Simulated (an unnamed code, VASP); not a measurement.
Two plane-wave programs on Si5H3C

Contents of INCAR:

```
SYSTEM = Si5H3C
PREC = Accurate
ENCUT = 520
EDIFF = 1E-6
ISMEAR = 0
SIGMA = 0.03
LREAL = .False.
LASPH = .True.
NELM = 120
ALGO = Normal
ISIF = 2
LWAVE = .False.
LCHARG = .False.
LDIPOL = .True.
IDIPOL = 3
DIPOL = 0.5 0.5 0.500
GGA = PE
NBANDS = 42
GGA_COMPAT = .False.
NELMDL = -8
```

KPOINTS

```
regular mesh
0
Gamma
  12 12 1
  0 0 0
```

File POSCAR:

```
Si5H3C
1.0
    3.8676348419     -0.0000000290      0.0000000000
   -1.9338173958      3.3494700402      0.0000000000
    0.0000000000      0.0000000000     31.9410816043
Si C H
10 2 6
Direct
    0.0000000000      0.0000000000      0.2900080854
    0.6666666667      0.3333333333      0.3148399956
    0.6666666667      0.3333333333      0.3888478929
    0.3333333333      0.6666666667      0.4135400383
    0.3333333333      0.6666666667      0.4876508505
    0.0000000000      0.0000000000      0.5123496732
    0.0000000000      0.0000000000      0.5864604710
    0.6666666667      0.3333333333      0.6111525502
    0.6666666667      0.3333333333      0.6851603907
    0.3333333333      0.6666666667      0.7099922192
    0.3333333333      0.6666666667      0.7700177421
    0.0000000000      0.0000000000      0.2299825077
    0.6185317077      0.7139131930      0.7823272812
    0.2860868070      0.9046185146      0.7823272812
    0.0953814854      0.3814682923      0.7823272812
   -0.2851980742     -0.0472455461      0.2176729625
    0.0472455461     -0.2379525280      0.2176729625
    0.2379525280      0.2851980742      0.2176729625
```

Input for the unnamed code:

```yaml
crystal:
  lattice:
    - [3.8676348419, -2.9e-08, 0.0]
    - [-1.9338173958, 3.3494700402, 0.0]
    - [0.0, 0.0, 31.9410816043]
  atoms:
    - { symbol: Si, position: [0.0, 0.0, 0.2900080854] }
    - { symbol: Si, position: [0.6666666667, 0.3333333333, 0.3148399956] }
    - { symbol: Si, position: [0.6666666667, 0.3333333333, 0.3888478929] }
    - { symbol: Si, position: [0.3333333333, 0.6666666667, 0.4135400383] }
    - { symbol: Si, position: [0.3333333333, 0.6666666667, 0.4876508505] }
    - { symbol: Si, position: [0.0, 0.0, 0.5123496732] }
    - { symbol: Si, position: [0.0, 0.0, 0.586460471] }
    - { symbol: Si, position: [0.6666666667, 0.3333333333, 0.6111525502] }
    - { symbol: Si, position: [0.6666666667, 0.3333333333, 0.6851603907] }
    - { symbol: Si, position: [0.3333333333, 0.6666666667, 0.7099922192] }
    - { symbol: C, position: [0.3333333333, 0.6666666667, 0.7700177421] }
    - { symbol: H, position: [0.6185317077, 0.713913193, 0.7823272812] }
    - { symbol: H, position: [0.286086807, 0.9046185146, 0.7823272812] }
    - { symbol: H, position: [0.0953814854, 0.3814682923, 0.7823272812] }
    - { symbol: C, position: [0.0, 0.0, 0.2299825077] }
    - { symbol: H, position: [-0.2851980742, -0.0472455461, 0.2176729625] }
    - { symbol: H, position: [0.0472455461, -0.237952528, 0.2176729625] }
    - { symbol: H, position: [0.237952528, 0.2851980742, 0.2176729625] }
basis:
  ecutwfc: 420
kpoints:
  mp_grid: { grid: [12, 12, 1] }
hamiltonian:
  xc: pbe
  pseudopotentials: { kind: paw, paw: { folder: soft_1 } }
scf:
  occupations: { method: gaussian, width: 0.03 }
  n_extra_bands: 12
  max_iter: 160
output:
  forces: true
  eigenvalues: true
efield:
  axis: 3
  dipole_correction: true
```

Alike in both runs: task single point; functional PBE; k mesh 12 × 12 × 1; occupations gaussian, width 0.03 eV; no spin polarisation.

|  | VASP | unnamed code |
| --- | --- | --- |
| version | VASP 6.6.1 | unnamed code |
| potentials or method | VASP PAW PBE potentials, release 64 (Si, C, H) | scalar-relativistic, plane waves, PAW |
| plane-wave cutoff (eV) | 520 | 420 |
| valence electrons in the cell | 54 | 54 |

The unnamed code gave:

| Quantity | Value |
| --- | --- |
| gap on the k mesh at the Fermi level (eV) | 0.89 |
| least direct gap on the mesh (eV) | 1.54 |
| rms of the force components (eV/Å) | 0.002 |

Task: What did VASP give for the same quantities?

Result: gap on the k mesh at the Fermi level (eV): 0.89; least direct gap on the mesh (eV): 1.54; rms of the force components (eV/Å): 0.008.

With one functional, cell and mesh, what is left measures potentials, basis and numerics.

Time and hardware:

|  | unnamed code | VASP |
| --- | --- | --- |
| wall time | 35 s | not given |
| run on | 2 threads | 1 core |
| processor | Intel Xeon Platinum 8259CL (Skylake/Cascade Lake) | virtual AMD Turin |
| launch command | `dft run input.yaml --threads 2 --pin off --max-ram 5120MiB --backend cpu --events-out ev --progress --plain --runs-dir out` | `mpirun -np 1 vasp_std > vasp.out` |

Each run was timed once on a host shared with other jobs, which can slow it. A run may also have computed things that aren't shown. The unnamed code was a development build. These times show the scale of the cost.
